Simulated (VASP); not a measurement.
# Cd2Te3 (P-3m1) in VASP: notebook

The runs below take Cd2Te3 through single point, relaxation of cell and atoms, with PBE.

All numbers are computed with VASP 6.6.1; they aren't measurements. Logs are shortened: lines on timing, memory, paths and dates and some standing lists are left out, and cuts for length are marked.

### 1 The cell of the first run

Symmetry: P-3m1, No. 164, trigonal system. The conventional cell has a = 4.262 Å, b = 4.262 Å, c = 9.458 Å, α = 90.00°, β = 90.00°, γ = 120.00°. Cd (site symmetry 3m) has 6 Te at 2.96 to 3.07 Å within 3.9 Å. Te (site symmetry -3m) has 6 Cd at 3.07 Å within 4.0 Å. Te (site symmetry 3m) has 3 Cd at 2.96 Å and 3 Te at 3.51 Å within 3.9 Å.

### 2 Single point, PBE

Input file INCAR:

```
ALGO     = Normal         # electronic algorithm
EDIFF    = 1E-7           # SCF threshold, eV
ENCUT    = 520            # plane-wave cutoff, eV
GGA      = PE             # functional
ISIF     = 2              # what is computed and relaxed
ISMEAR   = 0              # smearing method
LASPH    = T              # aspherical terms in the spheres
LCHARG   = T              # write CHGCAR
LELF     = T              # ELF
LREAL    = F              # projectors in reciprocal space
LVHAR    = T            
LWAVE    = F              # write WAVECAR
NBANDS   = 29             # bands
NELM     = 60             # most SCF steps
PREC     = Accurate       # precision mode
SIGMA    = 0.1            # smearing width, eV
```

Input file KPOINTS:

```
k-points
0
Gamma
  12 12 4
```

Input file POSCAR:

```
Cd2Te3
1.0
    4.2622778979      0.0000000000      0.0000000000
   -2.1311389490      3.6912409375      0.0000000000
    0.0000000000      0.0000000000      9.4582212683
Cd Te
2 3
Direct
    0.3333333333      0.6666666667      0.1941692846
    0.6666666667      0.3333333333      0.8058307154
    0.0000000000      0.0000000000      0.0000000000
    0.3333333333      0.6666666667      0.6320978973
    0.6666666667      0.3333333333      0.3679021027
```

Potentials or basis: VASP PAW PBE potentials, release 64 (Cd, Te).

Started as:

```
cat potpaw_PBE.64/Cd/POTCAR potpaw_PBE.64/Te/POTCAR > POTCAR
mpirun -np 1 vasp_std > vasp.out
```

OUTCAR:

```text
EDIFF = 1E-7
   ENCUT = 520
   GGA = PE
   ISIF = 2
   ISMEAR = 0
   LASPH = T
   LREAL = F
   NELM = 60
   PREC = Accurate

 ion  position               nearest neighbor table
   1  0.333  0.667  0.194-   5 2.96   5 2.96   5 2.96   3 3.07   3 3.07   3 3.07
   2  0.667  0.333  0.806-   4 2.96   4 2.96   4 2.96   3 3.07   3 3.07   3 3.07
   3  0.000  0.000  0.000-   1 3.07   2 3.07   1 3.07   2 3.07   2 3.07   1 3.07
   4  0.333  0.667  0.632-   2 2.96   2 2.96   2 2.96   5 3.51   5 3.51   5 3.51
   5  0.667  0.333  0.368-   1 2.96   1 2.96   1 2.96   4 3.51   4 3.51   4 3.51

  LATTYP: Found a hexagonal cell.
 ALAT       =     4.2622778979
 C/A-ratio  =     2.2190531671

  Lattice vectors:

 A1 = (   4.2622778979,   0.0000000000,   0.0000000000)
 A2 = (  -2.1311389490,   3.6912409375,   0.0000000000)
 A3 = (   0.0000000000,   0.0000000000,   9.4582212683)

Analysis of symmetry for initial positions (statically):
=====================================================================
 Subroutine PRICEL returns:
 Original cell was already a primitive cell.

 Routine SETGRP: Setting up the symmetry group for a
 hexagonal supercell.

 Subroutine GETGRP returns: Found 12 space group operations
 (whereof 12 operations were pure point group operations)
 out of a pool of 24 trial point group operations.

The static configuration has the point symmetry D_3d.

Analysis of symmetry for dynamics (positions and initial velocities):
=====================================================================
 Subroutine PRICEL returns:
 Original cell was already a primitive cell.

 Routine SETGRP: Setting up the symmetry group for a
 hexagonal supercell.

 Subroutine GETGRP returns: Found 12 space group operations
 (whereof 12 operations were pure point group operations)
 out of a pool of 24 trial point group operations.

The dynamic configuration has the point symmetry D_3d.

 Subroutine INISYM returns: Found 12 space group operations
 (whereof 12 operations are pure point group operations),
 and found     1 'primitive' translations

----------------------------------------------------------------------------------------

                                     Primitive cell

  volume of cell :     148.8071

  direct lattice vectors                    reciprocal lattice vectors
     4.262277898  0.000000000  0.000000000     0.234616331  0.135455802  0.000000000
    -2.131138949  3.691240937  0.000000000     0.000000000  0.270911603  0.000000000
     0.000000000  0.000000000  9.458221268     0.000000000  0.000000000  0.105728125

  length of vectors
     4.262277898  4.262277898  9.458221268     0.270911603  0.270911603  0.105728125

  position of ions in fractional coordinates (direct lattice)
     0.333333333  0.666666667  0.194169285
     0.666666667  0.333333333  0.805830715
     0.000000000  0.000000000  0.000000000
     0.333333333  0.666666667  0.632097897
     0.666666667  0.333333333  0.367902103

  ion indices of the primitive-cell ions
   primitive index   ion index
                 1           1
                 2           2
                 3           3
                 4           4
                 5           5

----------------------------------------------------------------------------------------

 KPOINTS: k-points

Automatic generation of k-mesh.
 Grid dimensions read from file:
 generate k-points for:   12   12    4

 Generating k-lattice:

  Cartesian coordinates                     Fractional coordinates (reciprocal lattice)
     0.019551361  0.011287983  0.000000000     0.083333333  0.000000000  0.000000000
     0.000000000  0.022575967  0.000000000     0.000000000  0.083333333  0.000000000
     0.000000000  0.000000000  0.026432031     0.000000000  0.000000000  0.250000000

  Length of vectors
     0.022575967  0.022575967  0.026432031

  Shift w.r.t. Gamma in fractional coordinates (k-lattice)
     0.000000000  0.000000000  0.000000000

 Subroutine IBZKPT returns following result:
 ===========================================

 Found     69 irreducible k-points:

 Following reciprocal coordinates:
            Coordinates               Weight
  0.000000  0.000000  0.000000      1.000000
  0.083333  0.000000  0.000000      6.000000
  0.166667  0.000000  0.000000      6.000000
  0.250000  0.000000  0.000000      6.000000
  0.333333 -0.000000  0.000000      6.000000
  0.416667 -0.000000  0.000000      6.000000
[... 16 lines left out ...]
  0.166667  0.000000  0.250000      6.000000
  0.000000  0.166667  0.250000      6.000000
 [... further k-points ...]
   k-points           NKPTS =     69   k-points in BZ     NKDIM =     69   number of bands    NBANDS=     29
   number of dos      NEDOS =    301   number of ions     NIONS =      5
   total plane-waves  NPLWV =  71680
   dimension x,y,z NGX =    32 NGY =   32 NGZ =   70
   dimension x,y,z NGXF=    64 NGYF=   64 NGZF=  140
   ions per type =               2   3
   NGX,Y,Z   is equivalent  to a cutoff of  12.48, 12.48, 12.30 a.u.
   NGXF,Y,Z  is equivalent  to a cutoff of  24.96, 24.96, 24.61 a.u.
 SYSTEM =  unknown system
   PREC   = accura    normal or accurate (medium, high low for compatibility)
   ISTART =      0    job   : 0-new  1-cont  2-samecut
   ICHARG =      2    charge: 1-file 2-atom 10-const
   ISPIN  =      1    spin polarized calculation?
   LNONCOLLINEAR =      F non collinear calculations
   LSORBIT =      F    spin-orbit coupling
   LASPH  =      T    aspherical Exc in radial PAW
   ENCUT  =  520.0 eV  38.22 Ry    6.18 a.u.   7.93  7.93 17.59*2*pi/ulx,y,z
   NELM   =     60;   NELMIN=  2; NELMDL= -5     # of ELM steps
   EDIFF  = 0.1E-06   stopping-criterion for ELM
   LREAL  =      F    real-space projection
   EDIFFG = 0.1E-05   stopping-criterion for IOM
   NSW    =      0    number of steps for IOM
   IBRION =     -1    ionic relax: 0-MD 1-quasi-New 2-CG
   NFREE  =      0    steps in history (QN), initial steepest desc. (CG)
   ISIF   =      2    stress and relaxation
   ISYM   =      2    0-nonsym 1-usesym 2-fastsym
   POTIM  = 0.5000    time-step for ionic-motion
   TEBEG  =    0.0;   TEEND  =   0.0 temperature during run
   PSTRESS=    0.0 pullay stress
   NELECT =      42.0000    total number of electrons
   NUPDOWN=      -1.0000    fix difference up-down
   EMIN   =  10.00;   EMAX   =-10.00  energy-range for DOS
   EFERMI =   0.00;   METHOD = LEGACY
   ISMEAR =     0;   SIGMA  =   0.10  broadening in eV -4-tet -1-fermi 0-gaus
   EFERMI_NEDOS =   21; number of points for ismear=-14 and -15
   IALGO  =     38    algorithm
   IMIX   =      4    mixing-type and parameters
     AMIX     =   0.40;   BMIX     =  1.00
     AMIX_MAG =   1.60;   BMIX_MAG =  1.00
  volume/ion in A,a.u.               =      29.76       200.84
  Fermi-wavevector in a.u.,A,eV,Ry     =   1.073866  2.029312 15.690075  1.153188
  Thomas-Fermi vector in A             =   2.209678
   LORBIT       =      0    0 simple, 1 ext, 2 COOP (PROOUT), +10 PAW based schemes
   GGA     = PE    functional components
   LHFCALC =     F    Hartree Fock is set to
   AEXX    =    0.0000 exact exchange contribution
   IVDW    =     0    specifies the selected vdW correction
   LEPSILON=     F    determine dielectric tensor
   LRPA    =     F    only Hartree local field effects (RPA)
 non-spin polarized calculation
 Gauss-broadening in eV      SIGMA  =   0.10
  energy-cutoff  :      520.00
  volume of cell :      148.81
 maximum number of plane-waves:      4044
   NGX = 15   NGY = 15   NGZ = 35

 number of electron      41.9999997 magnetization

 Free energy of the ion-electron system (eV)
  ---------------------------------------------------
  ext. energy  EPLUGINS =         0.00000000
  ---------------------------------------------------
  free energy    TOTEN  =       -11.44722611 eV

  energy without entropy =      -11.42735037  energy(sigma->0) =      -11.43728824

 E-fermi :   4.2572     XC(G=0):  -9.5486

 val. band max:        4.2568490086   @ k =   0.3333   0.2500   0.0000
 cond. band min:       4.2677999112   @ k =  -0.0833   0.4167   0.2500
 fundamental gap:      0.0109509026
 Fermi energy:         4.2572161876

 k-point     1 :       0.0000    0.0000    0.0000
  band No.  band energies     occupation
      1      -7.6716      2.00000
      2      -6.7924      2.00000
      3      -6.3080      2.00000
      4      -4.2542      2.00000
      5      -4.2542      2.00000
      6      -4.1964      2.00000
[... 21 lines left out ...]
     28       9.5609      0.00000
     29       9.8613      0.00000

 k-point     2 :       0.0833    0.0000    0.0000
  band No.  band energies     occupation
      1      -7.6208      2.00000
      2      -6.7771      2.00000
      3      -6.2906      2.00000
      4      -4.2490      2.00000
      5      -4.2313      2.00000
      6      -4.1951      2.00000
[... 21 lines left out ...]
     28       9.5228      0.00000
     29      10.0618      0.00000

 k-point     3 :       0.1667    0.0000    0.0000
  band No.  band energies     occupation
      1      -7.4736      2.00000
      2      -6.7353      2.00000
      3      -6.2476      2.00000
      4      -4.2378      2.00000
      5      -4.1887      2.00000
      6      -4.1824      2.00000
[... 21 lines left out ...]
     28       9.3618      0.00000
     29      10.4743      0.00000

 k-point     4 :       0.2500    0.0000    0.0000
  band No.  band energies     occupation
      1      -7.2484      2.00000
      2      -6.6780      2.00000
      3      -6.2013      2.00000
      4      -4.2305      2.00000
      5      -4.1739      2.00000
      6      -4.1694      2.00000
[... 21 lines left out ...]
     28       9.6878      0.00000
     29      10.6535      0.00000

 k-point     5 :       0.3333   -0.0000    0.0000
  band No.  band energies     occupation
      1      -6.9821      2.00000
      2      -6.6213      2.00000
      3      -6.1742      2.00000
      4      -4.2316      2.00000
      5      -4.1582      2.00000
      6      -4.1573      2.00000
[... 21 lines left out ...]
     28       9.8983      0.00000
     29      10.5445      0.00000
[... 510 lines left out ...]
     28       9.6837      0.00000
     29      10.2380      0.00000

 k-point    22 :       0.0000    0.0833    0.2500
  band No.  band energies     occupation
      1      -7.5552      2.00000
      2      -6.9904      2.00000
      3      -6.1156      2.00000
      4      -4.2503      2.00000
      5      -4.2200      2.00000
      6      -4.1951      2.00000
[... 21 lines left out ...]
     28       9.9178      0.00000
     29      10.0789      0.00000

 k-point    23 :       0.1667    0.0000    0.2500
  band No.  band energies     occupation
      1      -7.4116      2.00000
      2      -6.9125      2.00000
      3      -6.1188      2.00000
      4      -4.2410      2.00000
      5      -4.1849      2.00000
      6      -4.1788      2.00000
[... 21 lines left out ...]
     28       9.6681      0.00000
     29      10.2792      0.00000

 k-point    24 :       0.0000    0.1667    0.2500
  band No.  band energies     occupation
      1      -7.4179      2.00000
      2      -6.8945      2.00000
      3      -6.1374      2.00000
      4      -4.2375      2.00000
      5      -4.1975      2.00000
      6      -4.1825      2.00000
[... 21 lines left out ...]
     28       9.8099      0.00000
     29      10.2334      0.00000

 [... further k-points ...]

------------------------ aborting loop because EDIFF is reached ----------------------------------------

  FORCE on cell =-STRESS in cart. coord.  units (eV):
  Direction    XX          YY          ZZ          XY          YZ          ZX
  --------------------------------------------------------------------------------------
  -------------------------------------------------------------------------------------
  Total        0.1218119      0.1218119      0.1180492     -0.0000000     -0.0000000      0.0000000
  in kB        1.3115253      1.3115253      1.2710126     -0.0000000     -0.0000000      0.0000000
  external PRESSURE =       1.2980211 kB  Pullay stress =       0.0000000 kB

 VOLUME and BASIS-vectors are now :
 -----------------------------------------------------------------------------
  energy-cutoff  :      520.00
  volume of cell :      148.81
      direct lattice vectors                 reciprocal lattice vectors
     4.262277898  0.000000000  0.000000000     0.234616331  0.135455802  0.000000000
    -2.131138949  3.691240937  0.000000000     0.000000000  0.270911603  0.000000000
     0.000000000  0.000000000  9.458221268     0.000000000  0.000000000  0.105728125

 POSITION                                       TOTAL-FORCE (eV/Angst)
 -----------------------------------------------------------------------------------
     -0.00000      2.46083      1.83650         0.000000     -0.000000     -0.000651
      2.13114      1.23041      7.62173        -0.000000      0.000000      0.000651
      0.00000      0.00000      0.00000         0.000000      0.000000     -0.000000
     -0.00000      2.46083      5.97852         0.000000      0.000000     -0.022365
      2.13114      1.23041      3.47970         0.000000     -0.000000      0.022365
 -----------------------------------------------------------------------------------
    total drift:                               -0.000000      0.000000     -0.000000

  FREE ENERGIE OF THE ION-ELECTRON SYSTEM (eV)
  ---------------------------------------------------
  free  energy   TOTEN  =       -11.4472261055 eV

  energy  without entropy=      -11.4273503652  energy(sigma->0) =      -11.43728824
```

Run time: 2.1 min. Hardware: 1 thread of AMD EPYC 9R45 (Zen 5), shared host; peak memory 0.38 GiB.

Results:

```
Free energy            : -11.4472 eV
Pressure               : 0.1 GPa
Largest force          : 0.022 eV/Å
Band gap on the k mesh : zero (bands 21 and 22 overlap by 1.64 eV)
```

Forces on the atoms (eV/Å):
```
Cd   0.000  0.000 -0.001
Cd   0.000  0.000  0.001
Te   0.000  0.000  0.000
Te   0.000  0.000 -0.022
Te   0.000  0.000  0.022
```

Levels at points of the mesh, in eV from the Fermi level:
```csv
k point,band 19,band 20,band 21,band 22,band 23,band 24
"(0.00, 0.00, 0.00)",-0.35,0.26,0.31,0.31,1.65,3.44
"(0.50, 0.00, 0.00)",-1.03,-1.00,-0.66,-0.45,0.00,3.38
"(0.00, 0.00, 0.50)",-0.22,-0.22,0.25,0.25,2.59,3.43
"(0.50, 0.00, 0.50)",-1.72,-1.71,0.34,0.45,1.19,2.08
```

Caveat: spin-orbit coupling is left out, which moves the levels of the heavy elements.

### 3 Relaxation of cell and atoms, PBE

This run uses another cell than the first one, of 29.68 Å³/atom.

Input file INCAR:

```
SYSTEM = Cd2Te3
PREC = Accurate
ENCUT = 600
EDIFF = 1E-7
ISMEAR = 0
SIGMA = 0.1
LREAL = .FALSE.
LASPH = .TRUE.
NELM = 100
ALGO = Normal
ISIF = 3
LWAVE = .FALSE.
LCHARG = .FALSE.
GGA = PE
IBRION = 2
NSW = 100
EDIFFG = -0.01
```

Input file KPOINTS:

```
Automatic mesh
0
G
  12 12 4
  0 0 0
```

Input file POSCAR:

```
Cd2Te3
1.0
    4.2470007083      0.0000000000      0.0000000000
   -2.1235003542      3.6780105033      0.0000000000
    0.0000000000      0.0000000000      9.4987585568
Cd Te
2 3
Direct
    0.3333333333      0.6666666667      0.1943224120
    0.6666666667      0.3333333333      0.8056775880
    0.0000000000      0.0000000000      0.0000000000
    0.3333333333      0.6666666667      0.6298807573
    0.6666666667      0.3333333333      0.3701192427
```

Potentials or basis: VASP PAW PBE potentials, release 64 (Cd, Te).

Started as:

```
cat potpaw_PBE.64/Cd/POTCAR potpaw_PBE.64/Te/POTCAR > POTCAR
mpirun -np 1 vasp_std > vasp.out
```

Run time: 11 min. Hardware: 1 thread of AMD EPYC 9R45 (Zen 5), shared host; peak memory 0.49 GiB.

Results (log left out):

```
Free energy                           : -11.4467 eV
Relaxed volume                        : 29.81 Å³/atom
Relaxed cell                          : a = 4.264 Å, b = 4.264 Å, c = 9.465 Å, α = 90.00°, β = 90.00°, γ = 120.00°
Space group after relaxing (to 0.1 Å) : P-3m1 (No. 164)
Energy gained by relaxing             : 0.3 meV/atom
Ionic steps                           : 8
Pressure after relaxing               : 0.0 GPa
Band gap on the k mesh                : zero (bands 21 and 22 overlap by 1.64 eV)
```

The path:
| step | energy change (eV) | largest force (eV/Å) | pressure (GPa) | volume (Å³) |
| --- | --- | --- | --- | --- |
| 1 | 0.0000 | 0.0416 | 0.08 | 148.38 |
| 2 | -0.0004 | 0.0419 | 0.00 | 148.71 |
| 3 | -0.0005 | 0.0432 | -0.20 | 149.50 |
| 4 | -0.0006 | 0.0427 | -0.12 | 149.19 |
| 5 | -0.0009 | 0.0345 | -0.08 | 149.12 |
| 6 | -0.0012 | 0.0150 | 0.01 | 148.97 |
| 7 | -0.0012 | 0.0109 | 0.00 | 148.99 |
| 8 | -0.0013 | 0.0007 | 0.00 | 149.04 |

Final structure:
```
Cd Te
1.0
     4.26406    0.00000    0.00000
    -2.13203    3.69278    0.00000
     0.00000    0.00000    9.46516
Cd Te
2 3
Direct
  0.33333 0.66667 0.19422
  0.66667 0.33333 0.80578
  0.00000 0.00000 0.00000
  0.33333 0.66667 0.63159
  0.66667 0.33333 0.36841
```

Levels at points of the mesh, in eV from the Fermi level:
| k point | band 18 | band 19 | band 20 | band 21 | band 22 | band 23 | band 24 | band 25 |
| --- | --- | --- | --- | --- | --- | --- | --- | --- |
| (0.00, 0.00, 0.00) | -0.35 | -0.35 | 0.25 | 0.31 | 0.31 | 1.63 | 3.44 | 3.95 |
| (0.50, 0.00, 0.00) | -1.34 | -1.03 | -1.00 | -0.67 | -0.44 | -0.01 | 3.37 | 3.69 |
| (0.00, 0.00, 0.50) | -0.71 | -0.22 | -0.22 | 0.25 | 0.25 | 2.58 | 3.42 | 3.88 |
| (0.50, 0.00, 0.50) | -2.40 | -1.73 | -1.70 | 0.33 | 0.45 | 1.19 | 2.07 | 3.52 |

Caveat: spin-orbit coupling is left out, which moves the levels of the heavy elements.
